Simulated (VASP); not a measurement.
Input of a VASP 6.6.1 run:

File POSCAR:

```
PtSO
1.0
    3.3429145617      0.0000000000      0.0000000000
   -1.6714572809      2.8950489331      0.0000000000
    0.0000000000      0.0000000000     29.1078253048
Pt O S
1 1 1
Direct
    0.0000000000      0.0000000000      0.3119033168
    0.3333333333      0.6666666667      0.3450409948
    0.6666666667      0.3333333333      0.2706413021
```

Contents of INCAR.step1:

```
ALGO = Normal
DIPOL = 0.5 0.5 0.309
EDIFF = 1E-4
ENCUT = 520
GGA = PE
IDIPOL = 3
ISMEAR = 0
LASPH = True
LCHARG = False
LDIPOL = True
LREAL = False
LWAVE = True
NBANDS = 18
NELM = 80
PREC = Accurate
SIGMA = 0.01
```

File INCAR.step2:

```
ALGO = Normal
DIPOL = 0.5 0.5 0.309
EDIFF = 1E-6
ENCUT = 520
IDIPOL = 3
ISIF = 2
ISMEAR = 0
ISTART = 1
LASPH = True
LCHARG = False
LDIPOL = True
LMIXTAU = True
LREAL = False
LWAVE = False
METAGGA = R2SCAN
NBANDS = 18
NELM = 80
PREC = Accurate
SIGMA = 0.01
```

KPOINTS

```
k-points
0
Gamma
  12 12 1
```

Potentials or basis: VASP PAW PBE potentials, release 64 (Pt, O, S).

Run with:

```sh
$ cat potpaw_PBE.64/Pt/POTCAR potpaw_PBE.64/O/POTCAR potpaw_PBE.64/S/POTCAR > POTCAR
$ cp INCAR.step1 INCAR
$ mpirun -np 1 vasp_std > vasp.out
$ cp INCAR.step2 INCAR
$ mpirun -np 1 vasp_std > vasp.out
```

What does it give for the band gap on the k mesh?

1.50 eV (least direct gap 1.88 eV).

What does it give for the largest force?

0.063 eV/Å.

Forces on the atoms (eV/Å):
```
Pt   0.000  0.000 -0.052
O    0.000  0.000  0.063
S    0.000  0.000 -0.011
```

Caveat: the PAW data sets were made with another functional, which shifts forces and pressure a little; spin-orbit coupling is left out, which moves the levels of the heavy elements.

A run of the r2SCAN single point behind this (3 atoms in its input) took 6 min of wall time on one MPI rank of Intel Xeon 6975P-C (Granite Rapids). The host was shared with other jobs.
